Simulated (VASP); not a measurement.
Input of a VASP 6.6.1 run:

Contents of INCAR:

```
SYSTEM = Si2Ni
ALGO = Normal
EDIFF = 1E-7
ENCUT = 520
GGA = PE
ISIF = 2
ISMEAR = 0
LASPH = .True.
LCHARG = .False.
LREAL = .False.
LWAVE = .False.
NBANDS = 16
NELM = 80
PREC = Accurate
SIGMA = 0.15
```

Contents of KPOINTS:

```
k-points
0
Gamma
  16 16 16
  0 0 0
```

The input POSCAR:

```
Si2Ni
1.0
    0.0000000000      2.9020687867      2.9020687867
    2.7234129004      0.1786558863      2.7234129004
    2.7234129004      2.7234129004      0.1786558863
Si Ni
2 1
Direct
    0.2500000000      0.2500000000      0.2500000000
    0.7500000000      0.7500000000      0.7500000000
    0.0000000000      0.0000000000      0.0000000000
```

Potentials or basis: VASP PAW PBE potentials, release 64 (Si, Ni).

The run is started by

```sh
$ cat potpaw_PBE.64/Si/POTCAR potpaw_PBE.64/Ni/POTCAR > POTCAR
$ mpirun -np 1 vasp_std > vasp.out
```

Predict the largest force.

1.022 eV/Å.

Predict the band gap on the k mesh.

zero (bands 9 and 10 overlap by 2.42 eV).

What does it give for the pressure?

2.9 GPa.

Forces on the atoms (eV/Å):
```
Si  -1.022  0.000  0.000
Si   1.022  0.000  0.000
Ni   0.000  0.000  0.000
```

Caveat: the cell differs from its parent crystal (strain +0.1312 x Voigt [0, 0, 0, 1, 0, 0]); forces of over 1 eV/Å act on the atoms, so gaps and moduli don't describe the material at rest. Spin polarisation is off, so any magnetic state and its effect on volume and gap are missing.

Cost: the PBE single point behind this (3 atoms in its input) took 13 min (wall time) on one MPI rank of Intel Xeon 8259CL. The host was shared with other jobs.
